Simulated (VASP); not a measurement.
Input of a VASP 6.6.1 run:

The input INCAR:

```
SYSTEM = AlP
PREC = Accurate
ENCUT = 400
EDIFF = 1E-6
ISMEAR = 0
SIGMA = 0.05
LREAL = .FALSE.
LASPH = .TRUE.
NELM = 120
ALGO = Normal
ISIF = 2
LWAVE = .FALSE.
LCHARG = .TRUE.
LDIPOL = .TRUE.
IDIPOL = 3
DIPOL = 0.5 0.5 0.367
GGA = PE
IVDW = 12
LELF = .TRUE.
LVHAR = .TRUE.
LVACPOTAV = .TRUE.
NBANDS = 16
GGA_COMPAT = .FALSE.
NELMDL = -8
```

The input KPOINTS:

```
Automatic mesh
0
G
  9 9 1
  0 0 0
```

Contents of POSCAR:

```
AlP
1.0
    3.9263056458      0.0000000000      0.0000000000
   -1.9631528229      3.4002804323      0.0000000000
    0.0000000000      0.0000000000     17.5175017991
Al P
2 2
Direct
    0.3333333333      0.6666666667      0.2573854966
    0.3333333333      0.8333333333      0.4776652456
    0.6666666667      0.3333333333      0.2568859448
    0.6666666667      0.5000000000      0.4771656938
```

Potentials or basis: VASP PAW PBE potentials, release 64 (Al, P).

The run is started by

```bash
$ cat potpaw_PBE.64/Al/POTCAR potpaw_PBE.64/P/POTCAR > POTCAR
$ mpirun -np 1 vasp_std > vasp.out
```

(1) What does it give for the band gap on the k mesh?

(2) Estimate the largest force.

(3) Predict the dispersion energy per atom.

Results:

(1) 1.41 eV (least direct gap 1.46 eV).

(2) 0.215 eV/Å.

(3) -0.176 eV.

Caveat: the cell differs from its parent crystal (layers slid over each other).

Time and hardware: the PBE+D3(BJ) single point behind this (4 atoms in its input) needed 2.2 min of wall time on one MPI rank of Intel Xeon Platinum 8124M (Skylake/Cascade Lake). The host was shared, so the time is rough.
